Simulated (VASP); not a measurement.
Wanted: the native input for a VASP 6.6.1 run.

* Task: single point
* Functional: PBEsol
* Potentials or basis: VASP PAW PBE potentials, release 64 (Sn_d, S)
* Cutoff: 500 eV
* k mesh: 6 × 6 × 4
* Occupations: gaussian, width 0.01 eV
* Spin: no spin polarisation
* Dipole correction: no
* Further INCAR settings: ALGO = Normal; EDIFF = 1e-06; NBANDS = 20

The structure of SnS2 lies in POSCAR:

```
SnS2
1.0
    3.5456508443      0.0000000000      0.0000000000
   -1.7728254222      3.0706236999      0.0000000000
    0.0000000000      0.0000000000      5.7174716005
Sn S
1 2
Direct
    0.0000000000      0.0000000000      0.0000000000
    0.3333333333      0.6666666667      0.2500000000
    0.6666666667      0.3333333333      0.7500000000
```

The input as run:

INCAR

```
ALGO = Normal ; EDIFF = 1E-6
ENCUT = 500 ; GGA = PS
GGA_COMPAT = False ; ISIF = 2
ISMEAR = 0 ; LASPH = True
LCHARG = True ; LELF = True
LREAL = False ; LVHAR = True
LWAVE = False ; NBANDS = 20
NELM = 120 ; PREC = Accurate
SIGMA = 0.01
```

KPOINTS

```
k-points
0
Gamma
  6 6 4
```

Potentials or basis: VASP PAW PBE potentials, release 64 (Sn_d, S).

The run is started by

```console
$ cat potpaw_PBE.64/Sn_d/POTCAR potpaw_PBE.64/S/POTCAR > POTCAR
$ mpirun -np 1 vasp_std > vasp.out
```

It gave:

| Quantity | Value |
| --- | --- |
| Pressure | 9.1 GPa |
| Largest force | 0.965 eV/Å |
| Band gap on the k mesh | 1.52 eV (least direct gap 2.05 eV) |

Caveat: the cell stands under pressure; the PAW data sets were made with another functional, which shifts forces and pressure a little; spin-orbit coupling is left out, which moves the levels of the heavy elements; this functional lacks dispersion, which binds layers or chains, so the pressure and a relaxed spacing across them are unreliable.

Run time: 46 s on 1 thread of Intel Xeon 8259CL, on a shared host, peak memory 0.18 GiB.
